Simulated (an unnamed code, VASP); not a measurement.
## Zn5O in VASP and in the unnamed code

```
Zn O
1.0
     0.00000    3.54802    3.54802
     3.54802    0.00000    3.54802
     3.54802    3.54802    0.00000
Zn O
5 1
Direct
  0.75000 0.75000 0.75000
  0.37498 0.37498 0.87507
  0.37498 0.87507 0.37498
  0.37498 0.37498 0.37498
  0.87507 0.37498 0.37498
  0.00000 0.00000 0.00000
```

Change from the starting cell: species swapped into the DyCu5 type (F-43m, No. 216).

Alike in both runs: functional PBE; k mesh 10 × 10 × 10; occupations gaussian, width 0.1 eV; collinear spin.

The unnamed code relaxed the structure, and its values are those at the end. VASP's run is a single point on that final structure, the one shown.

|  | VASP | unnamed code |
| --- | --- | --- |
| version | VASP 6.6.1 | unnamed code |
| potentials or method | VASP PAW PBE potentials, release 64 (Zn, O) | scalar-relativistic, plane waves, PAW |
| plane-wave cutoff (eV) | 520 | 420 |
| valence electrons in the cell | 66 | 66 |

|  | VASP | unnamed code | unnamed code less VASP |
| --- | --- | --- | --- |
| gap on the k mesh at the Fermi level (eV) | none | none | - |
| pressure (GPa) | 0.3 | 0.0 | -0.30 |
| net moment per atom (μB) | 0.00 | 0.00 | -0.004 |

A gap of «none» marks a metal or a gap that the smearing closes. The unnamed code's warnings: seeded moment not kept.

Time and hardware:

|  | VASP | unnamed code |
| --- | --- | --- |
| wall time | not given | 8.6 min |
| run on | 1 core | 1 thread |
| processor | AMD EPYC 9R45 (Zen 5) | Intel Xeon at 2.5 GHz (Skylake/Cascade Lake) |
| launch command | `mpirun -np 1 vasp_std > vasp.out` | `dft run input.yaml --threads 1 --pin off --max-ram 2560MiB --backend cpu --events-out ev --progress --plain --runs-dir out` |

Each run was timed once on a host shared with other jobs, which can slow it. The unnamed code's time covers its whole relaxation, of 4 steps. The unnamed code was a development build. These times show the scale of the cost.
